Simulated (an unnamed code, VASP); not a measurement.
# One calculation of ZrV, two programs

INCAR

```
ALGO = Normal ; EDIFF = 1E-6
EDIFFG = -0.04 ; ENCUT = 600
GGA = PE ; IBRION = 2
ISIF = 3 ; ISMEAR = 0
LASPH = True ; LCHARG = False
LREAL = False ; LWAVE = False
NELM = 60 ; NSW = 90
PREC = Accurate ; SIGMA = 0.1
```

The input KPOINTS:

```
k-points
0
Gamma
  6 6 6
```

Contents of POSCAR:

```
ZrV
1.0
    1.3683469304      0.7900154686      4.3584383710
   -1.3683469304      0.7900154686      4.3584383710
    0.0000000000     -1.5800309373      4.3584383710
Zr V
1 1
Direct
    0.0000000000      0.0000000000      0.0000000000
    0.5000000000      0.5000000000      0.5000000000
```

Input for the unnamed code:

```yaml
crystal:
  lattice:
    - [1.3683469304, 0.7900154686, 4.358438371]
    - [-1.3683469304, 0.7900154686, 4.358438371]
    - [0.0, -1.5800309373, 4.358438371]
  atoms:
    - { symbol: Zr, position: [0.0, 0.0, 0.0] }
    - { symbol: V, position: [0.5, 0.5, 0.5] }
basis:
  ecutwfc: 420
kpoints:
  mp_grid: { grid: [6, 6, 6] }
hamiltonian:
  xc: pbe
scf:
  occupations: { method: gaussian, width: 0.1 }
  lower_state_search: "off"
output:
  forces: true
  stress: true
  eigenvalues: true
relax:
  adjacent_minimum: "off"
  f_tol: 0.04
  max_steps: 70
  cell: { stress_tol: 0.4 }
```

Alike in both runs: task relaxation of cell and atoms; functional PBE; k mesh 6 × 6 × 6; occupations gaussian, width 0.1 eV; no spin polarisation.

|  | VASP | unnamed code |
| --- | --- | --- |
| version | VASP 6.6.1 | unnamed code |
| potentials or method | VASP PAW PBE potentials, release 64 (Zr_sv, V_sv), cutoff 600 eV | scalar-relativistic, plane waves, PAW |
| valence electrons in the cell | 25 | 25 |

|  | VASP | unnamed code | unnamed code less VASP |
| --- | --- | --- | --- |
| gap on the k mesh at the Fermi level, each at its own relaxed structure (eV) | none | none | - |
| relaxed volume (Å³/atom) | 18.54 | 18.56 | +0.014 |
| relaxed cell length with the largest relative difference (Å) | 5.009 | 5.010 | +0.0010 |

A gap of «none» marks a metal or a gap that the smearing closes.

The k mesh is coarse, so the values compare programs but aren't converged. Noted on VASP's run: the volume moved by over 15 %.

Run times:

- unnamed code: 8.4 s of wall time on 1 thread of an AMD EPYC 7B13 (Zen 3), started by `dft run input.yaml --threads 1 --pin off --max-ram 2560MiB --backend cpu --events-out ev --progress --plain --runs-dir out`.

Each time is that of a single run on a host shared with other jobs, which can slow it. The unnamed code's time covers its whole relaxation, of 8 steps. The unnamed code was a development build. These times show the scale of the cost.
